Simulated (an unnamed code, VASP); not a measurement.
Two plane-wave programs on Zn

Contents of INCAR:

```
ALGO = Normal ; EDIFF = 1E-6
ENCUT = 400 ; GGA = PE
GGA_COMPAT = False ; ISIF = 2
ISMEAR = 0 ; LASPH = True
LCHARG = True ; LELF = True
LREAL = False ; LVHAR = True
LWAVE = False ; NBANDS = 12
NELM = 120 ; PREC = Accurate
SIGMA = 0.1
```

Contents of KPOINTS:

```
k-points
0
Gamma
  6 6 6
```

POSCAR

```
Zn
1.0
   -2.7692641567      4.7965062189      0.0000000000
   -5.5385283134      0.0000000000      0.0000000000
   -2.7692641567      1.5988354063      4.7790402294
Zn
1
Direct
    0.5000000000      0.5000000000      0.5000000000
```

Input for the unnamed code:

```yaml
crystal:
  lattice:
    - [-2.7692641567, 4.7965062189, 0.0]
    - [-5.5385283134, 0.0, 0.0]
    - [-2.7692641567, 1.5988354063, 4.7790402294]
  atoms:
    - { symbol: Zn, position: [0.5, 0.5, 0.5] }
basis:
  ecutwfc: 420
  fft_grid_basis: typed
kpoints:
  mp_grid: { grid: [6, 6, 6] }
hamiltonian:
  xc: pbe
  pseudopotentials: { kind: paw }
scf:
  occupations: { method: gaussian, width: 0.1 }
output:
  forces: true
  stress: true
  eigenvalues: true
  bader: true
  write_density: true
  volumetric_format: npy
```

Alike in both runs: task single point; functional PBE; k mesh 6 × 6 × 6; occupations gaussian, width 0.1 eV; no spin polarisation.

|  | VASP | unnamed code |
| --- | --- | --- |
| version | VASP 6.6.1 | unnamed code |
| potentials or method | VASP PAW PBE potentials, release 64 (Zn), cutoff 400 eV | scalar-relativistic, plane waves, PAW |
| valence electrons in the cell | 12 | 12 |

|  | VASP | unnamed code | unnamed code less VASP |
| --- | --- | --- | --- |
| gap on the k mesh at the Fermi level (eV) | 3.64 | 3.64 | +0.002 |

Run times:

|  | unnamed code | VASP |
| --- | --- | --- |
| wall time | 4.1 s | not given |
| run on | 2 threads | 1 core |
| processor | Arm Neoverse N1 | Intel Xeon 8259CL |
| launch command | `dft run input.yaml --threads 2 --pin off --max-ram 4096MiB --backend cpu --events-out ev --progress --plain --runs-dir out` | `mpirun -np 1 vasp_std > vasp.out` |

Each time is that of a single run on a shared host, so it is rough. A run may also have computed things that aren't shown. The unnamed code was a development build.
